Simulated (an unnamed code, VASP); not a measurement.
# One calculation of HPbNO4, two programs

The input INCAR:

```
  ALGO = Normal
  EDIFF = 1E-6
  ENCUT = 520
  GGA = PE
  ISIF = 2
  ISMEAR = -1
  LASPH = T
  LCHARG = F
  LREAL = F
  LWAVE = F
  NBANDS = 57
  NELM = 100
  PREC = Accurate
  SIGMA = 0.05
```

File KPOINTS:

```
k-points
0
Gamma
  6 5 4
```

POSCAR

```
HPbNO4
1.0
    4.9571437319      0.0000000000      0.0000000000
    0.0000000000      5.6342686299      0.0000000000
    0.0000000000      0.0000000000      7.2914413980
H Pb N O
2 2 2 8
Direct
    0.0000000000      0.5000000000      0.1931700000
    0.5000000000      0.0000000000      0.8068300000
    0.5000000000      0.5000000000      0.9525700000
    0.0000000000      0.0000000000      0.0474300000
    0.0000000000      0.0000000000      0.6365400000
    0.5000000000      0.5000000000      0.3634600000
    0.0000000000      0.5000000000      0.0586000000
    0.5000000000      0.0000000000      0.9414000000
    0.0000000000      0.1956900000      0.7299500000
    0.0000000000      0.8043100000      0.7299500000
    0.0000000000      0.0000000000      0.4675000000
    0.5000000000      0.6956900000      0.2700500000
    0.5000000000      0.3043100000      0.2700500000
    0.5000000000      0.5000000000      0.5325000000
```

File input.yaml:

```yaml
crystal:
  lattice:
    - [4.9571437319, 0.0, 0.0]
    - [0.0, 5.6342686299, 0.0]
    - [0.0, 0.0, 7.291441398]
  atoms:
    - { symbol: H, position: [0.0, 0.5, 0.19317] }
    - { symbol: H, position: [0.5, 0.0, 0.80683] }
    - { symbol: Pb, position: [0.5, 0.5, 0.95257] }
    - { symbol: Pb, position: [0.0, 0.0, 0.04743] }
    - { symbol: "N", position: [0.0, 0.0, 0.63654] }
    - { symbol: "N", position: [0.5, 0.5, 0.36346] }
    - { symbol: O, position: [0.0, 0.5, 0.0586] }
    - { symbol: O, position: [0.5, 0.0, 0.9414] }
    - { symbol: O, position: [0.0, 0.19569, 0.72995] }
    - { symbol: O, position: [0.0, 0.80431, 0.72995] }
    - { symbol: O, position: [0.0, 0.0, 0.4675] }
    - { symbol: O, position: [0.5, 0.69569, 0.27005] }
    - { symbol: O, position: [0.5, 0.30431, 0.27005] }
    - { symbol: O, position: [0.5, 0.5, 0.5325] }
hamiltonian:
  xc: pbe
  pseudopotentials: { kind: paw }
kpoints:
  mp_grid: { grid: [6, 5, 4] }
scf:
  occupations: { method: fermi_dirac, width: 0.05 }
output:
  forces: true
  stress: true
  eigenvalues: true
```

Alike in both runs: task single point; functional PBE; k mesh 6 × 5 × 4; occupations fermi-dirac, width 0.05 eV; no spin polarisation.

|  | VASP | unnamed code |
| --- | --- | --- |
| version | VASP 6.6.1 | unnamed code |
| potentials or method | VASP PAW PBE potentials, release 64 (H, Pb_d, N, O) | unnamed-code PAW |
| plane-wave cutoff (eV) | 520 | 420 |
| valence electrons in the cell | 88 | 88 |

The unnamed code gave:

- gap on the k mesh at the Fermi level (eV): 2.81
- least direct gap on the mesh (eV): 2.95
- pressure (GPa): -1.8
- traceless stress, the component that is largest in VASP (GPa): 1.15
- rms of the force components (eV/Å): 0.207

Estimate VASP's values.

gap on the k mesh at the Fermi level (eV): 2.80; least direct gap on the mesh (eV): 2.94; pressure (GPa): -1.2; traceless stress, the component that is largest in VASP (GPa): 0.32; rms of the force components (eV/Å): 0.075.

Atom by atom the forces differ by 0.154 eV/Å (rms over components). One of these differences is far larger than is usual between the two programs; its cause wasn't traced. The functional is the same, so the differences come from potentials, cutoffs and numerics.

Neither program's run includes spin-orbit coupling. Noted on VASP's run: the standard files for N, O and F lose accuracy on very short bonds. Noted on the unnamed code's run: odd divisions of the mesh miss points on the zone boundary, where band edges often lie, so the gap on the mesh can be too wide.

Cost of the runs:

|  | VASP | unnamed code |
| --- | --- | --- |
| wall time | not given | 3.6 s |
| run on | 1 core | 8 threads |
| processor | Intel Xeon Platinum 8559C (Emerald Rapids) | Arm Neoverse V1 |
| launch command | `mpirun -np 1 vasp_std > vasp.out` | `dft run input.yaml --threads 8 --pin off --max-ram 20480MiB --backend cpu --events-out ev --progress --plain --runs-dir out` |

Each run was timed once on a host shared with other jobs, which can slow it. A time includes anything else that the run computed. The unnamed code was a development build. These times show the scale of the cost.
